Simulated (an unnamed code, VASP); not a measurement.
# CaO: VASP beside the unnamed code

Contents of INCAR:

```
PREC = Accurate
ENCUT = 520
EDIFF = 1E-6
ISMEAR = 0
SIGMA = 0.05
LREAL = False
LASPH = True
NELM = 80
ALGO = Normal
ISIF = 2
LWAVE = False
LCHARG = False
GGA = PE
NBANDS = 24
```

File KPOINTS:

```
regular mesh
0
Gamma
  9 9 6
```

The input POSCAR:

```
CaO
1.0
    3.9320961871      0.0000000000      0.0000000000
   -1.9660480935      3.4052951882      0.0000000000
    0.0000000000      0.0000000000      4.6412948097
Ca O
2 2
Direct
    0.3333333333      0.6666666667      0.7500000000
    0.6666666667      0.3333333333      0.2500000000
    0.3333333333      0.6666666667      0.2500000000
    0.6666666667      0.3333333333      0.7500000000
```

Input for the unnamed code:

```yaml
crystal:
  lattice:
    - [3.9320961871, 0.0, 0.0]
    - [-1.9660480935, 3.4052951882, 0.0]
    - [0.0, 0.0, 4.6412948097]
  atoms:
    - { symbol: Ca, position: [0.3333333333, 0.6666666667, 0.75] }
    - { symbol: Ca, position: [0.6666666667, 0.3333333333, 0.25] }
    - { symbol: O, position: [0.3333333333, 0.6666666667, 0.25] }
    - { symbol: O, position: [0.6666666667, 0.3333333333, 0.75] }
basis:
  ecutwfc: 420
kpoints:
  mp_grid: { grid: [9, 9, 6] }
hamiltonian:
  xc: pbe
scf:
  occupations: { method: gaussian, width: 0.05 }
output:
  forces: true
  stress: true
  eigenvalues: true
```

Change from the starting cell: strain -0.015 along x and y, -0.030 along z, atoms carried along.

Alike in both runs: task single point; functional PBE; k mesh 9 × 9 × 6; occupations gaussian, width 0.05 eV; no spin polarisation.

|  | VASP | unnamed code |
| --- | --- | --- |
| version | VASP 6.6.1 | unnamed code |
| potentials or method | VASP PAW PBE potentials, release 64 (Ca_sv, O) | scalar-relativistic, plane waves, PAW |
| plane-wave cutoff (eV) | 520 | 420 |
| valence electrons in the cell | 32 | 32 |

```csv
,VASP,unnamed code,unnamed code less VASP
gap on the k mesh at the Fermi level (eV),3.31,3.33,+0.017
least direct gap on the mesh (eV),3.31,3.33,+0.017
pressure (GPa),8.0,7.4,-0.65
"traceless stress, the component that is largest in VASP (GPa)",2.77,2.66,-0.110
```
